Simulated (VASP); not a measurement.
Crystal: Te3W.

```
CELL_PARAMETERS angstrom
4.82174 0.00000 0.00000
0.00000 4.82174 0.00000
0.00000 0.00000 4.82174
ATOMIC_POSITIONS crystal
Te 0.00000 0.50000 0.50000
Te 0.50000 0.00000 0.50000
Te 0.50000 0.50000 0.00000
W 0.00000 0.00000 0.00000
```

| Property | Result |
| --- | --- |
| Program | VASP 6.6.1 |
| Task | relaxation of cell and atoms |
| Functional | PBE |
| Potentials or basis | VASP PAW PBE potentials, release 64 (Te, W_sv) |
| Cutoff | 500 eV |
| k mesh | 4 × 4 × 4 |
| Occupations | gaussian, width 0.1 eV |
| Spin | no spin polarisation |

At the start: pressure -8.8 GPa; volume 28.03 Å³/atom.

Question: Where does the relaxation end?

Answer: Over 3 steps the energy falls by 130.4 meV/atom and the volume is 23.93 Å³/atom (-14.6 %); space group Pm-3m (No. 221, to 0.1 Å) before and after.

The path:
```tsv
step	energy change (eV)	largest force (eV/Å)	pressure (GPa)	volume (Å³)
1	0.0000	0.0000	-8.81	112.10
2	-0.3877	0.0000	6.79	88.92
3	-0.5216	0.0000	-0.02	95.72
```

Final structure:
```
Te W
1.0
     4.57432    0.00000    0.00000
     0.00000    4.57432    0.00000
     0.00000    0.00000    4.57432
Te W
3 1
Cartesian
  0.0000 2.2872 2.2872
  2.2872 0.0000 2.2872
  2.2872 2.2872 0.0000
  0.0000 0.0000 0.0000
```

The PBE cell relaxation behind this (4 atoms in its input) took 29 s of wall time on one MPI rank of Intel Xeon 6975P-C (Granite Rapids). Command: `mpirun -np 1 vasp_std > vasp.out`. The host was shared with other jobs, which can slow a run.
